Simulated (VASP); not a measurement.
A run of VASP 6.6.1 is set up as follows.

Contents of POSCAR:

```
TiO
1.0
    3.0543329017     -0.0506268666      0.0118645954
   -1.5710106034      2.6498467261     -0.0139353822
    0.0126737107     -0.0098713744      3.2778685779
Ti O
1 1
Direct
    0.6620042567      0.2992635663     -0.0324780062
   -0.0537248611     -0.0316539179      0.4519320131
```

The input INCAR.step1:

```
SYSTEM = TiO
ALGO = Normal
EDIFF = 1E-4
ENCUT = 520
GGA = PE
ISMEAR = 0
LASPH = .TRUE.
LCHARG = .FALSE.
LREAL = .FALSE.
LWAVE = .TRUE.
NBANDS = 16
NELM = 80
PREC = Accurate
SIGMA = 0.01
```

Contents of INCAR.step2:

```
SYSTEM = TiO
ALGO = Normal
EDIFF = 1E-7
ENCUT = 520
ISIF = 2
ISMEAR = 0
ISTART = 1
LASPH = .TRUE.
LCHARG = .FALSE.
LMIXTAU = .TRUE.
LREAL = .FALSE.
LWAVE = .FALSE.
METAGGA = R2SCAN
NBANDS = 16
NELM = 80
PREC = Accurate
SIGMA = 0.01
```

File KPOINTS:

```
k-points
0
G
  12 12 8
  0 0 0
```

Potentials or basis: VASP PAW PBE potentials, release 64 (Ti_sv, O).

Run with:

```bash
$ cat potpaw_PBE.64/Ti_sv/POTCAR potpaw_PBE.64/O/POTCAR > POTCAR
$ cp INCAR.step1 INCAR
$ mpirun -np 1 vasp_std > vasp.out
$ cp INCAR.step2 INCAR
$ mpirun -np 1 vasp_std > vasp.out
```

What does it give for the pressure?

-39.2 GPa.

Estimate the largest force.

0.378 eV/Å.

Stress tensor (GPa, compression positive):
```
-32.27   7.35   0.37
  7.35 -31.01   0.08
  0.37   0.08 -54.17
```

Caveat: the cell differs from its parent crystal (atoms moved at random and the cell strained at random); the PAW data sets were made with another functional, which shifts forces and pressure a little.

Run time: the r2SCAN single point behind this (2 atoms in its input) took 8 min on one MPI rank of AMD EPYC 9R45 (Zen 5). The host was shared with other jobs, which can slow a run.
